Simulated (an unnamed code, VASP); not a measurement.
**Two plane-wave programs on CdO**

POSCAR

```
CdO
1.0
    0.0000000000      2.3530013664      2.3530013664
    2.3530013664      0.0000000000      2.3530013664
    2.3530013664      2.3530013664      0.0000000000
Cd O
1 1
Direct
    0.0000000000      0.0000000000      0.0000000000
    0.5000000000      0.5000000000      0.5000000000
```

Contents of INCAR.step1:

```
SYSTEM = CdO
PREC     = Accurate       ! precision mode
ENCUT    = 520            ! plane-wave cutoff, eV
EDIFF    = 1E-5           ! SCF threshold, eV
ISMEAR   = 0              ! smearing method
SIGMA    = 0.01           ! smearing width, eV
LREAL    = .FALSE.        ! projectors in reciprocal space
LASPH    = .TRUE.         ! aspherical terms in the spheres
NELM     = 120            ! most SCF steps
ALGO     = Normal         ! electronic algorithm
ISIF     = 2              ! what is computed and relaxed
LWAVE    = .TRUE.         ! write WAVECAR
LCHARG   = .FALSE.        ! write CHGCAR
NBANDS   = 16             ! bands
GGA      = PE             ! functional
GGA_COMPAT= .FALSE.
```

INCAR.step2

```
SYSTEM = CdO
PREC     = Accurate       ! precision mode
ENCUT    = 520            ! plane-wave cutoff, eV
EDIFF    = 1E-6           ! SCF threshold, eV
ISMEAR   = 0              ! smearing method
SIGMA    = 0.01           ! smearing width, eV
LREAL    = .FALSE.        ! projectors in reciprocal space
LASPH    = .TRUE.         ! aspherical terms in the spheres
NELM     = 120            ! most SCF steps
ALGO     = Normal         ! electronic algorithm
ISIF     = 2              ! what is computed and relaxed
LWAVE    = .FALSE.        ! write WAVECAR
LCHARG   = .FALSE.        ! write CHGCAR
GGA      = PE             ! functional
LHFCALC  = .TRUE.         ! exact exchange
AEXX     = 0.25           ! exact-exchange fraction
PRECFOCK = Normal       
NBANDS   = 16             ! bands
ISTART   = 1            
GGA_COMPAT= .FALSE.
```

Contents of KPOINTS:

```
Automatic mesh
0
G
  6 6 6
  0 0 0
```

Input for the unnamed code:

```yaml
crystal:
  lattice:
    - [0.0, 2.3530013664, 2.3530013664]
    - [2.3530013664, 0.0, 2.3530013664]
    - [2.3530013664, 2.3530013664, 0.0]
  atoms:
    - { symbol: Cd, position: [0.0, 0.0, 0.0] }
    - { symbol: O, position: [0.5, 0.5, 0.5] }
kpoints:
  mp_grid: { grid: [6, 6, 6] }
  band_path:
    path:
      - [0.0, 0.0, 0.0]
      - [0.5, 0.0, 0.5]
      - [0.625, 0.25, 0.625]
      - [0.375, 0.375, 0.75]
      - [0.5, 0.5, 0.5]
      - [0.5, 0.25, 0.75]
    npoints: 1
hamiltonian:
  xc: pbe0
scf:
  occupations: { method: fixed }
  n_extra_bands: 4
output:
  forces: true
  stress: true
  eigenvalues: true
```

Alike in both runs: task single point; functional PBE0; k mesh 6 × 6 × 6; no spin polarisation.

```csv
,VASP,unnamed code
version,VASP 6.6.1,unnamed code
potentials or method,"VASP PAW PBE potentials, release 64 (Cd, O)","plane waves, PAW"
plane-wave cutoff (eV),520,420
occupations,"gaussian, width 0.01 eV",fixed
valence electrons in the cell,18,26
```

The unnamed code gave:

- gap on the k mesh at the Fermi level (eV): 1.57
- pressure (GPa): -0.2

Task: Which values does VASP return?

Result: gap on the k mesh at the Fermi level (eV): 1.57; pressure (GPa): 1.4.

VASP's potentials hold 18 valence electrons a cell and the unnamed code's 26, so a difference there can come from the potentials and not from the codes. The unnamed code's warnings: metallic iterate, metallic semilocal start, stress exchange threshold loose, stress scf threshold loose.

Run times:

- unnamed code: 14 s of wall time on 4 threads of an Arm Neoverse V1, started by `dft run input.yaml --threads 4 --pin off --max-ram 7372MiB --backend cpu --events-out ev --progress --plain --runs-dir out`.

Each run was timed once on a shared host, so it is rough. A run may also have computed things that aren't shown. The unnamed code was a development build. These times show the scale of the cost.
